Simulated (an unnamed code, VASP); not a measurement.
NaH in VASP and in the unnamed code

POSCAR

```
NaH
1.0
    0.0000000000      2.5969210614      2.5969210614
    2.5969210614      0.0000000000      2.5969210614
    2.5969210614      2.5969210614      0.0000000000
Na H
1 1
Direct
    0.0000000000      0.0000000000      0.0000000000
    0.2500000000      0.2500000000      0.2500000000
```

INCAR.step1

```
  PREC = Accurate
  ENCUT = 550
  ISMEAR = 0
  SIGMA = 0.01
  LREAL = False
  LASPH = True
  NELM = 120
  NBANDS = 11
  ISYM = 0
  GGA = PE
  ALGO = Normal
  EDIFF = 1E-5
  LWAVE = True
  LCHARG = False
  GGA_COMPAT = False
```

File INCAR.step2:

```
  PREC = Accurate
  ENCUT = 550
  EDIFF = 1E-6
  ISMEAR = 0
  SIGMA = 0.01
  LREAL = False
  LASPH = True
  NELM = 120
  ALGO = Normal
  ISIF = 2
  LWAVE = False
  LCHARG = False
  METAGGA = R2SCAN
  LMIXTAU = True
  NBANDS = 11
  ISYM = 0
  ISTART = 1
  GGA_COMPAT = False
```

KPOINTS

```
Automatic mesh
0
Gamma
  6 6 6
```

Input for the unnamed code:

```yaml
crystal:
  lattice:
    - [0.0, 2.5969210614, 2.5969210614]
    - [2.5969210614, 0.0, 2.5969210614]
    - [2.5969210614, 2.5969210614, 0.0]
  atoms:
    - { symbol: Na, position: [0.0, 0.0, 0.0] }
    - { symbol: H, position: [0.25, 0.25, 0.25] }
  symmetry: { detect: false }
kpoints:
  mp_grid: { grid: [6, 6, 6] }
hamiltonian:
  xc: r2scan
scf:
  occupations: { method: fixed }
  n_extra_bands: 4
output:
  forces: true
  stress: true
  eigenvalues: true
```

Alike in both runs: task single point; functional r2SCAN; k mesh 6 × 6 × 6; no spin polarisation.

|  | VASP | unnamed code |
| --- | --- | --- |
| version | VASP 6.6.1 | unnamed code |
| potentials or method | VASP PAW PBE potentials, release 64 (Na_pv, H) | plane waves |
| plane-wave cutoff (eV) | 550 | 500 |
| occupations | gaussian, width 0.01 eV | fixed |
| valence electrons in the cell | 8 | 10 |

|  | VASP | unnamed code | unnamed code less VASP |
| --- | --- | --- | --- |
| gap on the k mesh at the Fermi level (eV) | 4.07 | 4.07 | -0.001 |
| pressure (GPa) | -0.1 | 0.0 | +0.14 |

VASP's potentials were made for PBE, not for r2SCAN. VASP's potentials hold 8 valence electrons a cell and the unnamed code's 10, so a difference there can come from the potentials and not from the codes.

Run times:

- unnamed code: 4.1 s of wall time on 4 threads of an Arm Neoverse N1, started by `dft run input.yaml --threads 4 --pin off --max-ram 3686MiB --backend cpu --events-out ev --progress --plain --runs-dir out`.

Each time is that of a single run on a host shared with other jobs, which can slow it. A run may also have computed things that aren't shown. The unnamed code was a development build.
